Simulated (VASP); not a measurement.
# MgO in VASP: a series of runs

Aim: see how the results for MgO move with the level of theory and the settings. Levels: PBE+D3(BJ), r2SCAN+D3(BJ). Tasks: single point.

Everything below comes from runs of VASP 6.6.1. Logs are shortened: lines on timing, memory, paths and dates and some standing lists are left out, and cuts for length are marked.

### Step 1. The cell of the first run

The cell holds a slab with vacuum, 4 atoms: a = 3.295 Å, b = 3.295 Å, c = 17.500 Å, α = 90.00°, β = 90.00°, γ = 120.00°.

### Step 2. Single point, PBE+D3(BJ) (layers slid over each other)

File INCAR:

```
SYSTEM = MgO
  ALGO = Normal
  DIPOL = 0.5 0.5 0.357
  EDIFF = 1E-6
  ENCUT = 520
  GGA = PE
  GGA_COMPAT = .FALSE.
  IDIPOL = 3
  ISIF = 2
  ISMEAR = 0
  IVDW = 12
  LASPH = .TRUE.
  LCHARG = .FALSE.
  LDIPOL = .TRUE.
  LREAL = .FALSE.
  LWAVE = .FALSE.
  NBANDS = 16
  NELM = 120
  NELMDL = -8
  PREC = Accurate
  SIGMA = 0.05
```

File KPOINTS:

```
k-points
0
G
  9 9 1
  0 0 0
```

File POSCAR:

```
MgO
1.0
    3.2945171183      0.0000000000      0.0000000000
   -1.6472585592      2.8531355176      0.0000000000
    0.0000000000      0.0000000000     17.5000000000
Mg O
2 2
Direct
    0.3333333333      0.6666666667      0.2571428571
    0.8888888889      0.1111111111      0.4571428571
    0.6666666667      0.3333333333      0.2571428571
    0.5555555556      0.4444444444      0.4571428571
```

Potentials or basis: VASP PAW PBE potentials, release 64 (Mg, O).

Started as:

```sh
$ cat potpaw_PBE.64/Mg/POTCAR potpaw_PBE.64/O/POTCAR > POTCAR
$ mpirun -np 1 vasp_std > vasp.out
```

OUTCAR:

```text
SYSTEM = MgO
   EDIFF = 1E-6
   ENCUT = 520
   GGA = PE
   ISIF = 2
   ISMEAR = 0
   IVDW = 12
   LASPH = .TRUE.
   LREAL = .FALSE.
   NELM = 120
   NELMDL = -8
   PREC = Accurate
 IVDW          = 12

 ion  position               nearest neighbor table
   1  0.333  0.667  0.257-   3 1.90   3 1.90   3 1.90
   2  0.889  0.111  0.457-   4 1.90   4 1.90   4 1.90
   3  0.667  0.333  0.257-   1 1.90   1 1.90   1 1.90
   4  0.556  0.444  0.457-   2 1.90   2 1.90   2 1.90

  LATTYP: Found a hexagonal cell.
 ALAT       =     3.2945171183
 C/A-ratio  =     5.3118558416

  Lattice vectors:

 A1 = (   3.2945171183,   0.0000000000,   0.0000000000)
 A2 = (  -1.6472585592,   2.8531355176,   0.0000000000)
 A3 = (   0.0000000000,   0.0000000000,  17.5000000000)

Analysis of symmetry for initial positions (statically):
=====================================================================
 Subroutine PRICEL returns:
 Original cell was already a primitive cell.

 Routine SETGRP: Setting up the symmetry group for a
 hexagonal supercell.

 Subroutine GETGRP returns: Found  4 space group operations
 (whereof  2 operations were pure point group operations)
 out of a pool of 24 trial point group operations.

The static configuration has the point symmetry C_1h.
 The point group associated with its full space group is C_2h.

Analysis of symmetry for dynamics (positions and initial velocities):
=====================================================================
 Subroutine PRICEL returns:
 Original cell was already a primitive cell.

 Routine SETGRP: Setting up the symmetry group for a
 hexagonal supercell.

 Subroutine GETGRP returns: Found  4 space group operations
 (whereof  2 operations were pure point group operations)
 out of a pool of 24 trial point group operations.

The dynamic configuration has the point symmetry C_1h.
 The point group associated with its full space group is C_2h.

 Subroutine INISYM returns: Found  4 space group operations
 (whereof  2 operations are pure point group operations),
 and found     1 'primitive' translations

----------------------------------------------------------------------------------------

                                     Primitive cell

  volume of cell :     164.4948

  direct lattice vectors                    reciprocal lattice vectors
     3.294517118  0.000000000  0.000000000     0.303534620  0.175245794  0.000000000
    -1.647258559  2.853135518  0.000000000     0.000000000  0.350491589  0.000000000
     0.000000000  0.000000000 17.500000000     0.000000000  0.000000000  0.057142857

  length of vectors
     3.294517118  3.294517118 17.500000000     0.350491589  0.350491589  0.057142857

  position of ions in fractional coordinates (direct lattice)
     0.333333333  0.666666667  0.257142857
     0.888888889  0.111111111  0.457142857
     0.666666667  0.333333333  0.257142857
     0.555555556  0.444444444  0.457142857

  ion indices of the primitive-cell ions
   primitive index   ion index
                 1           1
                 2           2
                 3           3
                 4           4

----------------------------------------------------------------------------------------

 KPOINTS: k-points

Automatic generation of k-mesh.
 Grid dimensions read from file:
 generate k-points for:    9    9    1

 Generating k-lattice:

  Cartesian coordinates                     Fractional coordinates (reciprocal lattice)
     0.033726069  0.019471755  0.000000000     0.111111111 -0.000000000  0.000000000
     0.000000000  0.038943510  0.000000000     0.000000000  0.111111111  0.000000000
     0.000000000  0.000000000  0.057142857     0.000000000  0.000000000  1.000000000

  Length of vectors
     0.038943510  0.038943510  0.057142857

  Shift w.r.t. Gamma in fractional coordinates (k-lattice)
     0.000000000  0.000000000  0.000000000

 Subroutine IBZKPT returns following result:
 ===========================================

 Found     25 irreducible k-points:

 Following reciprocal coordinates:
            Coordinates               Weight
  0.000000  0.000000  0.000000      1.000000
  0.111111 -0.000000  0.000000      4.000000
 -0.111111  0.111111  0.000000      2.000000
  0.222222 -0.000000  0.000000      4.000000
 -0.222222  0.222222  0.000000      2.000000
  0.333333 -0.000000  0.000000      4.000000
[... 16 lines left out ...]
 -0.222222 -0.444444  0.000000      4.000000
  0.444444  0.333333  0.000000      4.000000
   k-points           NKPTS =     25   k-points in BZ     NKDIM =     25   number of bands    NBANDS=     16
   number of dos      NEDOS =    301   number of ions     NIONS =      4
   total plane-waves  NPLWV = 109760
   dimension x,y,z NGX =    28 NGY =   28 NGZ =  140
   dimension x,y,z NGXF=    56 NGYF=   56 NGZF=  280
   ions per type =               2   2
   NGX,Y,Z   is equivalent  to a cutoff of  14.13, 14.13, 13.30 a.u.
   NGXF,Y,Z  is equivalent  to a cutoff of  28.26, 28.26, 26.60 a.u.
 SYSTEM =  MgO
   PREC   = accura    normal or accurate (medium, high low for compatibility)
   ISTART =      0    job   : 0-new  1-cont  2-samecut
   ICHARG =      2    charge: 1-file 2-atom 10-const
   ISPIN  =      1    spin polarized calculation?
   LNONCOLLINEAR =      F non collinear calculations
   LSORBIT =      F    spin-orbit coupling
   LASPH  =      T    aspherical Exc in radial PAW
   ENCUT  =  520.0 eV  38.22 Ry    6.18 a.u.   6.13  6.13 32.54*2*pi/ulx,y,z
   NELM   =    120;   NELMIN=  2; NELMDL= -8     # of ELM steps
   EDIFF  = 0.1E-05   stopping-criterion for ELM
   LREAL  =      F    real-space projection
   EDIFFG = 0.1E-04   stopping-criterion for IOM
   NSW    =      0    number of steps for IOM
   IBRION =     -1    ionic relax: 0-MD 1-quasi-New 2-CG
   NFREE  =      0    steps in history (QN), initial steepest desc. (CG)
   ISIF   =      2    stress and relaxation
   ISYM   =      2    0-nonsym 1-usesym 2-fastsym
   POTIM  = 0.5000    time-step for ionic-motion
   TEBEG  =    0.0;   TEEND  =   0.0 temperature during run
   PSTRESS=    0.0 pullay stress
   NELECT =      16.0000    total number of electrons
   NUPDOWN=      -1.0000    fix difference up-down
   EMIN   =  10.00;   EMAX   =-10.00  energy-range for DOS
   EFERMI =   0.00;   METHOD = LEGACY
   ISMEAR =     0;   SIGMA  =   0.05  broadening in eV -4-tet -1-fermi 0-gaus
   EFERMI_NEDOS =   21; number of points for ismear=-14 and -15
   IALGO  =     38    algorithm
   IMIX   =      4    mixing-type and parameters
     AMIX     =   0.40;   BMIX     =  1.00
     AMIX_MAG =   1.60;   BMIX_MAG =  1.00
  volume/ion in A,a.u.               =      41.12       277.52
  Fermi-wavevector in a.u.,A,eV,Ry     =   0.752889  1.422753  7.712344  0.566841
  Thomas-Fermi vector in A             =   1.850203
   LORBIT       =      0    0 simple, 1 ext, 2 COOP (PROOUT), +10 PAW based schemes
   GGA     = PE    functional components
   LHFCALC =     F    Hartree Fock is set to
   AEXX    =    0.0000 exact exchange contribution
   IVDW    =    12    specifies the selected vdW correction
   LEPSILON=     F    determine dielectric tensor
   LRPA    =     F    only Hartree local field effects (RPA)
 non-spin polarized calculation
 Gauss-broadening in eV      SIGMA  =   0.05
  energy-cutoff  :      520.00
  volume of cell :      164.49
 maximum number of plane-waves:      4470
 NGX is ok and might be reduce to    28
   NGX = 13   NGY = 13   NGZ = 65

 dipolmoment           0.000000      0.000000      0.000608 electrons x Angstroem

 number of electron      15.9999999 magnetization

 dipolmoment           0.000000      0.000000     -0.000001 electrons x Angstroem

 Free energy of the ion-electron system (eV)
  ---------------------------------------------------
  ext. energy  EPLUGINS =         0.00000000
  ---------------------------------------------------
  free energy    TOTEN  =       -21.96780584 eV

  energy without entropy =      -21.96780584  energy(sigma->0) =      -21.96780584

 E-fermi :  -3.2237     XC(G=0):  -3.7545

 val. band max:       -3.4773240167   @ k =   0.3333   0.3333   0.0000
 cond. band min:      -0.6682970356   @ k =   0.0000   0.0000   0.0000
 fundamental gap:      2.8090269810
 Fermi energy:        -3.2237109646

 k-point     1 :       0.0000    0.0000    0.0000
  band No.  band energies     occupation
      1     -19.0535      2.00000
      2     -18.9928      2.00000
      3      -5.0863      2.00000
      4      -4.2100      2.00000
      5      -4.0158      2.00000
      6      -4.0075      2.00000
[... 8 lines left out ...]
     15       5.0056      0.00000
     16       7.7231      0.00000

 k-point     2 :       0.1111   -0.0000    0.0000
  band No.  band energies     occupation
      1     -19.0062      2.00000
      2     -18.9476      2.00000
      3      -4.9941      2.00000
      4      -4.3604      2.00000
      5      -4.3226      2.00000
      6      -4.0934      2.00000
[... 8 lines left out ...]
     15       5.2618      0.00000
     16       7.9216      0.00000

 k-point     3 :      -0.1111    0.1111    0.0000
  band No.  band energies     occupation
      1     -19.0060      2.00000
      2     -18.9478      2.00000
      3      -4.9943      2.00000
      4      -4.3703      2.00000
      5      -4.3179      2.00000
      6      -4.0834      2.00000
[... 8 lines left out ...]
     15       5.2613      0.00000
     16       7.9027      0.00000
[... 362 lines left out ...]
 k-point    23 :      -0.2222   -0.4444    0.0000
  band No.  band energies     occupation
      1     -18.6023      2.00000
      2     -18.5656      2.00000
      3      -5.7629      2.00000
      4      -5.5823      2.00000
      5      -4.8719      2.00000
      6      -4.7670      2.00000
[... 8 lines left out ...]
     15       6.3685      0.00000
     16       6.9765      0.00000

 k-point    24 :       0.4444    0.3333    0.0000
  band No.  band energies     occupation
      1     -18.6014      2.00000
      2     -18.5665      2.00000
      3      -5.7561      2.00000
      4      -5.6014      2.00000
      5      -4.8650      2.00000
      6      -4.7640      2.00000
[... 8 lines left out ...]
     15       6.4441      0.00000
     16       6.9430      0.00000

 [... further k-points ...]

------------------------ aborting loop because EDIFF is reached ----------------------------------------

 vacuum level on the upper side and lower side of the slab       (xc-potential included)        -0.124        -0.126

 Edisp (eV)   -0.47266

 E8    (eV) :    -0.1933

  FORCE on cell =-STRESS in cart. coord.  units (eV):
  Direction    XX          YY          ZZ          XY          YZ          ZX
  --------------------------------------------------------------------------------------
  -------------------------------------------------------------------------------------
  Total      -0.23108    -0.11404    -0.21959     0.10136     0.17350    -0.30050
  in kB      -2.25073    -1.11075    -2.13877     0.98725     1.68984    -2.92689
  external pressure =       -1.83 kB  Pullay stress =        0.00 kB

 VOLUME and BASIS-vectors are now :
 -----------------------------------------------------------------------------
  energy-cutoff  :      520.00
  volume of cell :      164.49
      direct lattice vectors                 reciprocal lattice vectors
     3.294517118  0.000000000  0.000000000     0.303534620  0.175245794  0.000000000
    -1.647258559  2.853135518  0.000000000     0.000000000  0.350491589  0.000000000
     0.000000000  0.000000000 17.500000000     0.000000000  0.000000000  0.057142857

 POSITION                                       TOTAL-FORCE (eV/Angst)
 -----------------------------------------------------------------------------------
     -0.00000      1.90209      4.50000         0.015559     -0.008983      0.101612
      2.74543      0.31702      8.00000        -0.015559      0.008983     -0.101612
      1.64726      0.95105      4.50000         0.070410     -0.040651     -0.052744
      1.09817      1.26806      8.00000        -0.070410      0.040651      0.052744
 -----------------------------------------------------------------------------------
    total drift:                                0.000028     -0.000016      0.000001

  FREE ENERGIE OF THE ION-ELECTRON SYSTEM (eV)
  ---------------------------------------------------
  free  energy   TOTEN  =       -22.4404706581 eV

  energy  without entropy=      -22.4404706581  energy(sigma->0) =      -22.44047066

 vacuum level on the upper side and lower side of the slab         1.797         1.797
```

It used 150 s of CPU time on 1 thread of Intel Xeon 8481C (shared host).

What came out:

* Free energy: -22.4405 eV
* Largest force: 0.103 eV/Å
* Band gap on the k mesh: 2.81 eV (least direct gap 3.32 eV)
* Dispersion energy per atom: -0.118 eV

Forces in eV/Å, atoms in the order of the input:
```
Mg   0.016 -0.009  0.102
Mg  -0.016  0.009 -0.102
O    0.070 -0.041 -0.053
O   -0.070  0.041  0.053
```

Levels at points of the mesh, in eV from the valence-band top:
| k point | band 5 | band 6 | band 7 | band 8 | band 9 | band 10 | band 11 | band 12 |
| --- | --- | --- | --- | --- | --- | --- | --- | --- |
| (0.00, 0.00, 0.00) | -0.54 | -0.53 | -0.52 | -0.51 | 2.81 | 4.07 | 5.03 | 6.16 |

Caveat: the cell differs from its parent crystal (layers slid over each other).

### Step 3. Single point, PBE+D3(BJ) (layers slid over each other)

File INCAR:

```
SYSTEM = MgO
ALGO = Normal
DIPOL = 0.5 0.5 0.391
EDIFF = 1E-6
ENCUT = 520
GGA = PE
GGA_COMPAT = .False.
IDIPOL = 3
ISIF = 2
ISMEAR = 0
IVDW = 12
LASPH = .True.
LCHARG = .False.
LDIPOL = .True.
LREAL = .False.
LWAVE = .False.
NBANDS = 16
NELM = 120
NELMDL = -8
PREC = Accurate
SIGMA = 0.05
```

File KPOINTS:

```
k-points
0
Gamma
  9 9 1
  0 0 0
```

File POSCAR:

```
MgO
1.0
    3.2945171183      0.0000000000      0.0000000000
   -1.6472585592      2.8531355176      0.0000000000
    0.0000000000      0.0000000000     17.5000000000
Mg O
2 2
Direct
    0.3333333333      0.6666666667      0.2571428571
    0.7777777778      0.2222222222      0.5257142857
    0.6666666667      0.3333333333      0.2571428571
    0.4444444444      0.5555555556      0.5257142857
```

Potentials or basis: VASP PAW PBE potentials, release 64 (Mg, O).

Started as:

```sh
$ cat potpaw_PBE.64/Mg/POTCAR potpaw_PBE.64/O/POTCAR > POTCAR
$ mpirun -np 1 vasp_std > vasp.out
```

It took 4.8 min on 1 thread of Intel Xeon (Emerald Rapids), shared host; peak memory 0.34 GiB.

Results (log left out):

- Free energy: -22.3618 eV
- Largest force: 0.062 eV/Å
- Band gap on the k mesh: 3.03 eV (least direct gap 3.37 eV)
- Dispersion energy per atom: -0.097 eV

Forces on the atoms (eV/Å):
```
Mg   0.003 -0.002  0.062
Mg  -0.003  0.002 -0.062
O    0.005 -0.003  0.006
O   -0.005  0.003 -0.006
```

Levels at points of the mesh, in eV from the valence-band top:
| k point | band 4 | band 5 | band 6 | band 7 | band 8 | band 9 | band 10 | band 11 | band 12 | band 13 |
| --- | --- | --- | --- | --- | --- | --- | --- | --- | --- | --- |
| (0.00, 0.00, 0.00) | -0.85 | -0.34 | -0.34 | -0.34 | -0.34 | 3.03 | 3.91 | 5.04 | 6.20 | 6.29 |

Caveat: the cell differs from its parent crystal (layers slid over each other).

[end of part 1 of 2]
